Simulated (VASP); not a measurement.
A run of VASP 6.6.1:

File POSCAR:

```
Cd
1.0
    3.2160580000      0.0000000000      0.0000000000
   -1.6080290000      2.7851880000      0.0000000000
    0.0000000000      0.0000000000     16.4492870000
Cd
2
Direct
    0.0000000000      0.0000000000      0.4255503597
    0.6666666667      0.3333333333      0.5744496403
```

Contents of INCAR.step1:

```
SYSTEM = Cd
  ALGO = Normal
  DIPOL = 0.5 0.5 0.500
  EDIFF = 1E-5
  ENCUT = 440
  GGA = PE
  GGA_COMPAT = .FALSE.
  IDIPOL = 3
  ISMEAR = 1
  LASPH = .TRUE.
  LCHARG = .FALSE.
  LDIPOL = .TRUE.
  LREAL = .FALSE.
  LWAVE = .TRUE.
  NBANDS = 19
  NELM = 120
  NELMDL = -8
  PREC = Accurate
  SIGMA = 0.02
```

The input INCAR.step2:

```
SYSTEM = Cd
  ALGO = Normal
  DIPOL = 0.5 0.5 0.500
  EDIFF = 1E-6
  ENCUT = 440
  GGA_COMPAT = .FALSE.
  IDIPOL = 3
  ISIF = 2
  ISMEAR = 1
  ISTART = 1
  IVDW = 12
  LASPH = .TRUE.
  LCHARG = .FALSE.
  LDIPOL = .TRUE.
  LMIXTAU = .TRUE.
  LREAL = .FALSE.
  LWAVE = .FALSE.
  METAGGA = R2SCAN
  NBANDS = 19
  NELM = 120
  PREC = Accurate
  SIGMA = 0.02
  VDW_A1 = 0.49484001
  VDW_A2 = 5.73083694
  VDW_S6 = 1.0
  VDW_S8 = 0.78981345
```

File KPOINTS:

```
k-points
0
G
  6 6 1
  0 0 0
```

Potentials or basis: VASP PAW PBE potentials, release 64 (Cd).

The run is started by

```sh
$ cat potpaw_PBE.64/Cd/POTCAR > POTCAR
$ cp INCAR.step1 INCAR
$ mpirun -np 1 vasp_std > vasp.out
$ cp INCAR.step2 INCAR
$ mpirun -np 1 vasp_std > vasp.out
```

Hardware: 1 thread of Intel Xeon 8259CL, with other jobs on the host.

Q: How long does it take, and how much memory?

A: It took 3.4 min on 1 thread of Intel Xeon 8259CL, on a shared host, peak memory 0.23 GiB. Counts: k points 7.
